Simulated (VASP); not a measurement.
The system is HfO2.

```
CELL_PARAMETERS angstrom
5.11800 0.00000 0.00000
0.00000 5.18570 0.00000
-0.85866 0.00000 5.21387
ATOMIC_POSITIONS crystal
Hf 0.27550 0.03970 0.20800
Hf 0.72450 0.53970 0.29200
Hf 0.72450 0.96030 0.79200
Hf 0.27550 0.46030 0.70800
O 0.44870 0.75810 0.48010
O 0.55130 0.25810 0.01990
O 0.55130 0.24190 0.51990
O 0.44870 0.74190 0.98010
O 0.07420 0.33160 0.34670
O 0.92580 0.83160 0.15330
O 0.92580 0.66840 0.65330
O 0.07420 0.16840 0.84670
```

- Program: VASP 6.6.1
- Task: relaxation of the atoms
- Functional: PBE
- Potentials or basis: VASP PAW PBE potentials, release 64 (Hf_pv, O)
- Cutoff: 520 eV
- k mesh: 5 × 5 × 5
- Occupations: fermi-dirac, width 0.02 eV
- Spin: no spin polarisation

At the start: pressure 2.7 GPa; volume 11.53 Å³/atom.

**Question.** Where does the relaxation end?

**Answer.** Over 8 steps the energy falls by 2.2 meV/atom at a fixed cell; space group P2_1/c (No. 14, to 0.1 Å) before and after.

The path:
| step | energy change (eV) | largest force (eV/Å) | pressure (GPa) |
| --- | --- | --- | --- |
| 1 | 0.0000 | 0.4578 | 2.66 |
| 2 | -0.0198 | 0.2810 | 2.17 |
| 3 | -0.0206 | 0.2184 | 2.24 |
| 4 | -0.0254 | 0.1125 | 2.35 |
| 5 | -0.0255 | 0.0929 | 2.34 |
| 6 | -0.0267 | 0.0290 | 2.30 |
| 7 | -0.0267 | 0.0291 | 2.30 |
| 8 | -0.0269 | 0.0125 | 2.32 |

Final structure:
```
Hf O
1.0
     5.11800    0.00000    0.00000
     0.00000    5.18570    0.00000
    -0.85866    0.00000    5.21387
Hf O
4 8
Direct
  0.27628 0.04204 0.20798
  0.72372 0.54204 0.29202
  0.72372 0.95796 0.79202
  0.27628 0.45796 0.70798
  0.44781 0.75774 0.47915
  0.55219 0.25774 0.02085
  0.55219 0.24226 0.52085
  0.44781 0.74226 0.97915
  0.06953 0.33308 0.34423
  0.93047 0.83308 0.15577
  0.93047 0.66692 0.65577
  0.06953 0.16692 0.84423
```

Cost: the PBE relaxation behind this (12 atoms in its input) took 2.6 min (wall time) on 4 MPI ranks of Intel Xeon 6975P-C (Granite Rapids). The command was `mpirun -np 4 vasp_std > vasp.out`. The host was shared with other jobs, which can slow a run.
